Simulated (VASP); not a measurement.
Write the native input for VASP 6.6.1 that does the following.

| Quantity | Value |
| --- | --- |
| Task | single point |
| Functional | r2SCAN |
| Potentials or basis | VASP PAW PBE potentials, release 64 (Ca_sv, O) |
| Cutoff | 660 eV |
| k mesh | 8 × 8 × 8 |
| Occupations | gaussian, width 0.1 eV |
| Spin | no spin polarisation |
| Dipole correction | no |
| Further INCAR settings | ALGO = Normal; EDIFF = 1e-06; NBANDS = 15 |

Crystal: CaO.

```
Ca O
1.0
     0.00000    2.24575    2.24575
     2.24575    0.00000    2.24575
     2.24575    2.24575    0.00000
Ca O
1 1
Direct
  0.00000 0.00000 0.00000
  0.50000 0.50000 0.50000
```

One way to write it, as run:

POSCAR

```
CaO
1.0
    0.0000000000      2.2457549909      2.2457549909
    2.2457549909      0.0000000000      2.2457549909
    2.2457549909      2.2457549909      0.0000000000
Ca O
1 1
Direct
    0.0000000000      0.0000000000      0.0000000000
    0.5000000000      0.5000000000      0.5000000000
```

INCAR.step1

```
SYSTEM = CaO
  ALGO = Normal
  EDIFF = 1E-5
  ENCUT = 660
  GGA = PE
  GGA_COMPAT = .False.
  ISMEAR = 0
  LASPH = .True.
  LCHARG = .False.
  LREAL = .False.
  LWAVE = .True.
  NBANDS = 15
  NELM = 120
  PREC = Accurate
  SIGMA = 0.1
```

INCAR.step2

```
SYSTEM = CaO
  ALGO = Normal
  EDIFF = 1E-6
  ENCUT = 660
  GGA_COMPAT = .False.
  ISIF = 2
  ISMEAR = 0
  ISTART = 1
  LASPH = .True.
  LCHARG = .False.
  LMIXTAU = .True.
  LREAL = .False.
  LWAVE = .False.
  METAGGA = R2SCAN
  NBANDS = 15
  NELM = 120
  PREC = Accurate
  SIGMA = 0.1
```

KPOINTS

```
k-points
0
Gamma
  8 8 8
  0 0 0
```

Potentials or basis: VASP PAW PBE potentials, release 64 (Ca_sv, O).

Command:

```sh
$ cat potpaw_PBE.64/Ca_sv/POTCAR potpaw_PBE.64/O/POTCAR > POTCAR
$ cp INCAR.step1 INCAR
$ mpirun -np 1 vasp_std > vasp.out
$ cp INCAR.step2 INCAR
$ mpirun -np 1 vasp_std > vasp.out
```

Results of the run:

* Pressure: 37.2 GPa
* Band gap on the k mesh: 4.02 eV (least direct gap 4.30 eV)

Caveat: the cell stands under pressure; the PAW data sets were made with another functional, which shifts forces and pressure a little.

It took 100 s on 1 thread of Intel Xeon 8481C, on a shared host, peak memory 0.17 GiB.
